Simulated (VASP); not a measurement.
A run of VASP 6.6.1 is set up as follows.

Contents of INCAR:

```
  PREC = Accurate
  ENCUT = 520
  EDIFF = 1E-6
  ISMEAR = 0
  SIGMA = 0.01
  LREAL = F
  LASPH = T
  NELM = 60
  ALGO = Normal
  ISIF = 2
  LWAVE = F
  LCHARG = F
  GGA = PE
  IBRION = 2
  NSW = 60
  EDIFFG = -0.01
```

The input KPOINTS:

```
Automatic mesh
0
Gamma
  1 1 1
```

The input POSCAR:

```
HF
1.0
   11.0000000000      0.0000000000      0.0000000000
    0.0000000000     11.5000000000      0.0000000000
    0.0000000000      0.0000000000     12.0000000000
F H
1 1
Direct
    0.5000000000      0.5000000000      0.5389121250
    0.5000000000      0.5000000000      0.4610878750
```

Potentials or basis: VASP PAW PBE potentials, release 64 (F, H).

Run with:

```sh
$ cat potpaw_PBE.64/F/POTCAR potpaw_PBE.64/H/POTCAR > POTCAR
$ mpirun -np 1 vasp_gam > vasp.out
```

(1) What does it give for the energy gained by relaxing?

(2) Estimate the gap between the frontier levels.

Results:

(1) 0.2 meV/atom.

(2) 8.50 eV.

The PBE relaxation behind this (2 atoms in its input) took 3.1 min (wall time) on one MPI rank of AMD EPYC 7R13 (Zen 3). The host was shared with other jobs.
